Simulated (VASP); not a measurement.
# Y (Im-3m) in VASP: single point with r2SCAN

Aim: the single point of Y with r2SCAN.

Everything below comes from runs of VASP 6.6.1. Logs are shortened: lines on timing, memory, paths and dates and some standing lists are left out, and cuts for length are marked.

### 1 The cell of the first run

Symmetry: Im-3m, No. 229, cubic system. The conventional cell has a = 4.125 Å, b = 4.125 Å, c = 4.125 Å, α = 90.00°, β = 90.00°, γ = 90.00°. Y (site symmetry m-3m) has 14 Y at 3.57 to 4.13 Å within 4.7 Å.

This isn't the form of Y at room conditions, which is hcp.

### 2 Single point, r2SCAN, collinear spin (35.11 Å³/atom)

POSCAR

```
Y
1.0
   -2.0627075919      2.0627075919      2.0627075919
    2.0627075919     -2.0627075919      2.0627075919
    2.0627075919      2.0627075919     -2.0627075919
Y
1
Direct
    0.0000000000      0.0000000000      0.0000000000
```

INCAR.step1

```
ALGO = Normal
EDIFF = 1E-4
ENCUT = 520
GGA = PE
ISMEAR = -1
ISPIN = 2
LASPH = T
LCHARG = F
LMAXMIX = 4
LREAL = F
LWAVE = T
MAGMOM = 0.256
NBANDS = 16
NELM = 150
PREC = Accurate
SIGMA = 0.05
```

INCAR.step2

```
ALGO = Normal
EDIFF = 1E-7
ENCUT = 520
ISIF = 2
ISMEAR = -1
ISPIN = 2
ISTART = 1
LASPH = T
LCHARG = F
LMAXMIX = 4
LMIXTAU = T
LORBIT = 11
LREAL = F
LWAVE = F
MAGMOM = 0.256
METAGGA = R2SCAN
NBANDS = 16
NELM = 150
PREC = Accurate
SIGMA = 0.05
```

KPOINTS

```
k-points
0
Gamma
  18 18 18
```

Potentials or basis: VASP PAW PBE potentials, release 64 (Y_sv).

The run is started by

```console
cat potpaw_PBE.64/Y_sv/POTCAR > POTCAR
cp INCAR.step1 INCAR
mpirun -np 1 vasp_std > vasp.out
cp INCAR.step2 INCAR
mpirun -np 1 vasp_std > vasp.out
```

OUTCAR:

```text
EDIFF = 1E-7
   ENCUT = 520
   ISIF = 2
   ISMEAR = -1
   ISPIN = 2
   ISTART = 1
   LASPH = T
   LORBIT = 11
   LREAL = F
   METAGGA = R2SCAN
   NELM = 150
   PREC = Accurate

 ion  position               nearest neighbor table
   1  0.000  0.000  0.000-

  LATTYP: Found a body centered cubic cell.
 ALAT       =     4.1254151838

  Lattice vectors:

 A1 = (  -2.0627075919,   2.0627075919,   2.0627075919)
 A2 = (   2.0627075919,  -2.0627075919,   2.0627075919)
 A3 = (   2.0627075919,   2.0627075919,  -2.0627075919)

Analysis of symmetry for initial positions (statically):
=====================================================================
 Subroutine PRICEL returns:
 Original cell was already a primitive cell.

 Routine SETGRP: Setting up the symmetry group for a
 body centered cubic supercell.

 Subroutine GETGRP returns: Found 48 space group operations
 (whereof 48 operations were pure point group operations)
 out of a pool of 48 trial point group operations.

The static configuration has the point symmetry O_h .

Analysis of symmetry for dynamics (positions and initial velocities):
=====================================================================
 Subroutine PRICEL returns:
 Original cell was already a primitive cell.

 Routine SETGRP: Setting up the symmetry group for a
 body centered cubic supercell.

 Subroutine GETGRP returns: Found 48 space group operations
 (whereof 48 operations were pure point group operations)
 out of a pool of 48 trial point group operations.

The dynamic configuration has the point symmetry O_h .

Analysis of structural, dynamic, and magnetic symmetry:
=====================================================================
 Subroutine PRICEL returns:
 Original cell was already a primitive cell.

 Routine SETGRP: Setting up the symmetry group for a
 body centered cubic supercell.

 Subroutine GETGRP returns: Found 48 space group operations
 (whereof 48 operations were pure point group operations)
 out of a pool of 48 trial point group operations.

The overall configuration has the point symmetry O_h .

 Subroutine INISYM returns: Found 48 space group operations
 (whereof 48 operations are pure point group operations),
 and found     1 'primitive' translations

----------------------------------------------------------------------------------------

                                     Primitive cell

  volume of cell :      35.1053

  direct lattice vectors                    reciprocal lattice vectors
    -2.062707592  2.062707592  2.062707592     0.000000000  0.242399845  0.242399845
[... 103 lines left out ...]
     AMIX     =   0.40;   BMIX     =  1.00
     AMIX_MAG =   1.60;   BMIX_MAG =  1.00
  volume/ion in A,a.u.               =      35.11       236.90
  Fermi-wavevector in a.u.,A,eV,Ry     =   1.111940  2.101262 16.822390  1.236411
  Thomas-Fermi vector in A             =   2.248509
   LORBIT       =     11    0 simple, 1 ext, 2 COOP (PROOUT), +10 PAW based schemes
   METAGGA = R2SCAN    functional components
   LHFCALC =     F    Hartree Fock is set to
   AEXX    =    0.0000 exact exchange contribution
   IVDW    =     0    specifies the selected vdW correction
   LEPSILON=     F    determine dielectric tensor
   LRPA    =     F    only Hartree local field effects (RPA)
 spin polarized calculation
  energy-cutoff  :      520.00
  volume of cell :       35.11
 maximum number of plane-waves:       968
   NGX = 13   NGY = 13   NGZ = 13

 number of electron      11.0000000 magnetization      -0.0066608

 number of electron      11.0000000 magnetization       0.0004184

 Free energy of the ion-electron system (eV)
  ---------------------------------------------------
  ext. energy  EPLUGINS =         0.00000000
  ---------------------------------------------------
  free energy    TOTEN  =       -20.17548164 eV

  energy without entropy =      -20.15511387  energy(sigma->0) =      -20.16529776

 E-fermi :   2.8641     XC(G=0):  -9.7875

 val. band max:        2.8638220662   @ k =  -0.2778   0.4444   0.0556
 cond. band min:       2.8641303856   @ k =   0.3333   0.1667   0.1111
 fundamental gap:      0.0003083194
 Fermi energy:         2.8640773429

 spin component 1

 k-point     1 :       0.0000    0.0000    0.0000
  band No.  band energies     occupation
      1     -41.7126      1.00000
      2     -20.7847      1.00000
      3     -20.7847      1.00000
      4     -20.7847      1.00000
      5      -2.0706      1.00000
      6       4.7624      0.00000
[... 435 lines left out ...]
      5       1.0788      1.00000
      6       3.0769      0.01397
[... 8 lines left out ...]
     15      18.8423      0.00000
     16      20.1557      0.00000

 [... further k-points ...]

 spin component 2

 k-point     1 :       0.0000    0.0000    0.0000
  band No.  band energies     occupation
      1     -41.7125      1.00000
      2     -20.7846      1.00000
      3     -20.7846      1.00000
      4     -20.7846      1.00000
      5      -2.0702      1.00000
      6       4.7627      0.00000
[... 435 lines left out ...]
      5       1.0792      1.00000
      6       3.0773      0.01386
[... 8 lines left out ...]
     15      18.8427      0.00000
     16      20.1559      0.00000

 [... further k-points ...]

------------------------ aborting loop because EDIFF is reached ----------------------------------------

  FORCE on cell =-STRESS in cart. coord.  units (eV):
  Direction    XX          YY          ZZ          XY          YZ          ZX
  --------------------------------------------------------------------------------------
  -------------------------------------------------------------------------------------
  Total       -0.3287013     -0.3287013     -0.3287013      0.0000000      0.0000000      0.0000000
  in kB      -15.0016500    -15.0016500    -15.0016500      0.0000000      0.0000000      0.0000000
  external PRESSURE =     -15.0016500 kB  Pullay stress =       0.0000000 kB

 VOLUME and BASIS-vectors are now :
 -----------------------------------------------------------------------------
  energy-cutoff  :      520.00
  volume of cell :       35.11
      direct lattice vectors                 reciprocal lattice vectors
    -2.062707592  2.062707592  2.062707592     0.000000000  0.242399845  0.242399845
     2.062707592 -2.062707592  2.062707592     0.242399845  0.000000000  0.242399845
     2.062707592  2.062707592 -2.062707592     0.242399845  0.242399845  0.000000000

 POSITION                                       TOTAL-FORCE (eV/Angst)
 -----------------------------------------------------------------------------------
      0.00000      0.00000      0.00000         0.000000     -0.000000      0.000000
 -----------------------------------------------------------------------------------
    total drift:                               -0.000000     -0.000000     -0.000000

  FREE ENERGIE OF THE ION-ELECTRON SYSTEM (eV)
  ---------------------------------------------------
  free  energy   TOTEN  =       -20.1754816417 eV

  energy  without entropy=      -20.1551138688  energy(sigma->0) =      -20.16529776

 total charge

# of ion       s       p       d       f       tot
--------------------------------------------------
    1        2.251   6.263   0.799   0.006   9.319

 magnetization (x)

# of ion       s       p       d       f       tot
--------------------------------------------------
    1       -0.000   0.000   0.000   0.000   0.000
```

OUTCAR.step1:

```text
EDIFF = 1E-4
   ENCUT = 520
   GGA = PE
   ISMEAR = -1
   ISPIN = 2
   LASPH = T
[... 1146 lines left out ...]

 POSITION                                       TOTAL-FORCE (eV/Angst)
 -----------------------------------------------------------------------------------
      0.00000      0.00000      0.00000        -0.000000      0.000000     -0.000000
 -----------------------------------------------------------------------------------
    total drift:                               -0.000000     -0.000000     -0.000000

  FREE ENERGIE OF THE ION-ELECTRON SYSTEM (eV)
  ---------------------------------------------------
  free  energy   TOTEN  =        -6.3029412185 eV

  energy  without entropy=       -6.2799462220  energy(sigma->0) =       -6.29144372
```

OSZICAR.step1:

```text
N       E                     dE             d eps       ncg     rms          rms(c)
DAV:   1     0.289973310673E+02    0.28997E+02   -0.51387E+03 12480   0.616E+02
DAV:   2    -0.531481652053E+01   -0.34312E+02   -0.33075E+02 16408   0.147E+02
DAV:   3    -0.652689266620E+01   -0.12121E+01   -0.11995E+01 15840   0.181E+01
DAV:   4    -0.654786977796E+01   -0.20977E-01   -0.20972E-01 15496   0.226E+00
DAV:   5    -0.654820191673E+01   -0.33214E-03   -0.33214E-03 15512   0.220E-01    0.235E+01
DAV:   6    -0.635305555038E+01    0.19515E+00   -0.13970E-01 13792   0.233E+00    0.143E+01
DAV:   7    -0.630210460206E+01    0.50951E-01   -0.18619E-01 16312   0.268E+00    0.347E+00
DAV:   8    -0.630488970785E+01   -0.27851E-02   -0.15229E-02 14280   0.727E-01    0.806E-01
DAV:   9    -0.630258427135E+01    0.23054E-02   -0.88509E-03 13768   0.616E-01    0.217E-01
DAV:  10    -0.630295890928E+01   -0.37464E-03   -0.95775E-04 15376   0.186E-01    0.601E-02
DAV:  11    -0.630294121849E+01    0.17691E-04   -0.14123E-04 13888   0.795E-02
   1 F= -.63029412E+01 E0= -.62914437E+01  d E =-.229950E-01  mag=     0.1339
```

Run time: 16 min. Hardware: 1 thread of Intel Xeon Platinum 8488C (Sapphire Rapids), shared host; peak memory 0.33 GiB.

What came out:

- Free energy: -20.1755 eV
- Pressure: -1.5 GPa
- Net moment: 0.00 μB per cell
- Valence electrons inside the program's atomic spheres: Y 9.32

Caveat: the PAW data sets were made with another functional, which shifts forces and pressure a little.
